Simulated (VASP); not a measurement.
InGa3P4:

```
Ga P In
1.0
     3.76425    0.00000    0.00000
     0.00000    3.76425    0.00000
     0.00000    0.00000   10.64692
Ga P In
3 4 1
Direct
  0.00000 0.00000 0.75000
  0.50000 0.50000 0.00000
  0.00000 0.00000 0.25000
  0.00000 0.50000 0.87500
  0.50000 0.00000 0.12500
  0.00000 0.50000 0.37500
  0.50000 0.00000 0.62500
  0.50000 0.50000 0.50000
```

| Item | Value |
| --- | --- |
| Program | VASP 6.6.1 |
| Task | relaxation of cell and atoms |
| Functional | PBE |
| Potentials or basis | VASP PAW PBE potentials, release 64 (Ga_d, P, In_d) |
| Cutoff | 600 eV |
| k mesh | 6 × 6 × 2 |
| Occupations | fermi-dirac, width 0.02 eV |
| Spin | no spin polarisation |

At the start: pressure 18.0 GPa; volume 18.86 Å³/atom.

Problem. How do energy, volume and symmetry change on relaxing?

Solution. Over 15 steps the energy falls by 209.2 meV/atom and the volume is 22.18 Å³/atom (+17.6 %); space group P-4m2 (No. 115, to 0.1 Å) before and after.

The path:
| step | energy change (eV) | largest force (eV/Å) | pressure (GPa) | volume (Å³) |
| --- | --- | --- | --- | --- |
| 1 | 0.0000 | 2.6102 | 17.98 | 150.86 |
| 2 | -1.0231 | 0.5882 | -6.73 | 201.96 |
| 3 | -1.5599 | 0.5795 | -0.56 | 179.78 |
| 4 | -1.5598 | 0.6066 | -0.34 | 179.17 |
| 5 | -1.6064 | 0.3837 | -0.08 | 178.19 |
| 6 | -1.6478 | 0.3729 | 0.62 | 176.02 |
| 7 | -1.6676 | 0.1980 | -0.33 | 178.27 |
| 8 | -1.6682 | 0.1627 | -0.52 | 178.73 |
| 9 | -1.6733 | 0.0285 | 0.17 | 176.98 |
| 10 | -1.6736 | 0.0127 | 0.03 | 177.34 |
| 11 | -1.6737 | 0.0059 | -0.01 | 177.45 |
| 12 | -1.6737 | 0.0057 | -0.02 | 177.45 |
| 13 | -1.6737 | 0.0057 | 0.01 | 177.40 |
| 14 | -1.6737 | 0.0057 | 0.01 | 177.40 |
| 15 | -1.6737 | 0.0024 | 0.00 | 177.41 |

Final structure:
```
Ga P In
1.0
     3.96685    0.00000    0.00000
     0.00000    3.96685    0.00000
     0.00000    0.00000   11.27451
Ga P In
3 4 1
Direct
  0.00000 0.00000 0.75978
  0.50000 0.50000 0.00000
  0.00000 0.00000 0.24022
  0.00000 0.50000 0.87998
  0.50000 0.00000 0.12002
  0.00000 0.50000 0.35915
  0.50000 0.00000 0.64085
  0.50000 0.50000 0.50000
```

Caveat: the volume moved by over 15 % at a fixed basis, so the end points are rough.

Cost: the PBE cell relaxation behind this (8 atoms in its input) needed 28 min of wall time on one MPI rank of Intel Xeon 8481C. Launch command: `mpirun -np 1 vasp_std > vasp.out`. The host was shared with other jobs.
